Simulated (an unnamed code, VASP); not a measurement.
# One calculation of BaS, two programs

INCAR

```
SYSTEM = BaS
  PREC = Accurate
  ENCUT = 520
  EDIFF = 1E-7
  ISMEAR = -1
  SIGMA = 0.02
  LREAL = .False.
  LASPH = .True.
  NELM = 80
  ALGO = Normal
  ISIF = 2
  LWAVE = .False.
  LCHARG = .False.
  GGA = PE
  NBANDS = 15
```

KPOINTS

```
regular mesh
0
Gamma
  6 6 6
  0 0 0
```

POSCAR

```
BaS
1.0
    3.9863418447      0.0000000000      0.0000000000
    0.0000000000      3.8337582657      0.0000000000
    0.0000000000      0.0000000000      3.8337582657
Ba S
1 1
Direct
    0.0000000000      0.0000000000      0.0000000000
    0.5000000000      0.5000000000      0.5000000000
```

Input for the unnamed code:

```yaml
crystal:
  lattice:
    - [3.9863418447, 0.0, 0.0]
    - [0.0, 3.8337582657, 0.0]
    - [0.0, 0.0, 3.8337582657]
  atoms:
    - { symbol: Ba, position: [0.0, 0.0, 0.0] }
    - { symbol: S, position: [0.5, 0.5, 0.5] }
kpoints:
  mp_grid: { grid: [6, 6, 6] }
  band_path:
    path: [[0.0, 0.0, 0.0], [0.0, 0.5, 0.0], [0.5, 0.5, 0.0], [0.5, 0.5, 0.5]]
    npoints: 1
hamiltonian:
  xc: pbe
scf:
  occupations: { method: fermi_dirac, width: 0.02 }
  n_extra_bands: 4
output:
  forces: true
  stress: true
  eigenvalues: true
  write_density: true
  write_potential: true
  elf: true
  volumetric_format: npy
```

Change from the starting cell: uniaxial_x strain +4.0%.

Alike in both runs: task single point; functional PBE; k mesh 6 × 6 × 6; occupations fermi-dirac, width 0.02 eV; no spin polarisation.

```csv
,VASP,unnamed code
version,VASP 6.6.1,unnamed code
potentials or method,"VASP PAW PBE potentials, release 64 (Ba_sv, S)","plane waves, PAW"
plane-wave cutoff (eV),520,420
valence electrons in the cell,16,16
```

```csv
,VASP,unnamed code,unnamed code less VASP
gap on the k mesh at the Fermi level (eV),1.37,1.48,+0.113
pressure (GPa),-0.6,-1.4,-0.80
"traceless stress, the component that is largest in VASP (GPa)",-2.81,-2.78,+0.024
```

Neither program's run includes spin-orbit coupling.

Run times:

|  | unnamed code | VASP |
| --- | --- | --- |
| wall time | 0.5 s | not given |
| run on | 4 threads | 1 core |
| processor | not recorded | Intel Xeon Platinum 8488C (Sapphire Rapids) |
| launch command | `dft run input.yaml --threads 4 --pin off --max-ram 3686MiB --backend cpu --events-out ev --progress --plain --runs-dir out` | `mpirun -np 1 vasp_std > vasp.out` |

Each run was timed once on a shared host, so it is rough. A run may also have computed things that aren't shown. The unnamed code was a development build.
